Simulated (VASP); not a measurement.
PtS2: relaxation of the atoms with PBE

The system is PtS2.

```
CELL_PARAMETERS angstrom
3.70180 0.00000 0.00000
-1.85090 3.20585 0.00000
0.00000 0.00000 6.33420
ATOMIC_POSITIONS crystal
Pt 0.00000 0.00000 0.00000
S 0.33333 0.66667 0.18895
S 0.66667 0.33333 0.81105
```

```
Program                : VASP 6.6.1
Task                   : relaxation of the atoms
Functional             : PBE
Potentials or basis    : VASP PAW PBE potentials, release 64 (Pt, S)
Cutoff                 : 520 eV
k mesh                 : 9 × 9 × 4
Occupations            : gaussian, width 0.05 eV
Spin                   : no spin polarisation
Dipole correction      : no
Further INCAR settings : ALGO = Normal; EDIFF = 1e-06; IBRION = 2; EDIFFG = -0.01; NSW = 50
```

| Property | Result |
| --- | --- |
| Energy gained by relaxing | 5.8 meV/atom |
| Ionic steps | 3 |
| Pressure after relaxing | -3.9 GPa |
| Largest force after relaxing | 0.009 eV/Å |
| Band gap on the k mesh | 1.31 eV (least direct gap 1.37 eV) |

Forces on the atoms (eV/Å):
```
Pt   0.000  0.000  0.000
S    0.000  0.000 -0.009
S    0.000  0.000  0.009
```

Stress tensor (GPa, compression positive):
```
-5.74  0.00  0.00
 0.00 -5.74  0.00
 0.00  0.00 -0.16
```

Step by step:
| step | energy change (eV) | largest force (eV/Å) | pressure (GPa) |
| --- | --- | --- | --- |
| 1 | 0.0000 | 0.4303 | -5.72 |
| 2 | -0.0133 | 0.2080 | -4.76 |
| 3 | -0.0173 | 0.0085 | -3.88 |

Final structure:
```xyz
3
Lattice="3.7018 0.0000 0.0000 -1.8509 3.2059 0.0000 0.0000 0.0000 6.3342" Properties=species:S:1:pos:R:3 pbc="T T T"
Pt    0.0000    0.0000    0.0000
S     0.0000    2.1372    1.1578
S     1.8509    1.0686    5.1764
```

Levels at points of the mesh, in eV from the valence-band top:
```
           k point  band 7  band 8  band 9  band 10  band 11  band 12  band 13  band 14  band 15
(0.00, 0.00, 0.00)   -2.96   -0.95   -0.68    -0.68    -0.40     2.77     2.77     4.91     5.72
(0.00, 0.00, 0.50)   -2.96   -1.07   -0.75    -0.69    -0.69     2.81     2.81     5.72     6.26
```

Run time: 120 s on 1 thread of Intel Xeon 8481C, on a shared host, peak memory 0.21 GiB.

Caveat: spin-orbit coupling is left out, which moves the levels of the heavy elements; this functional lacks dispersion, which binds layers or chains, so the pressure and a relaxed spacing across them are unreliable. A k mesh can miss the band edges.
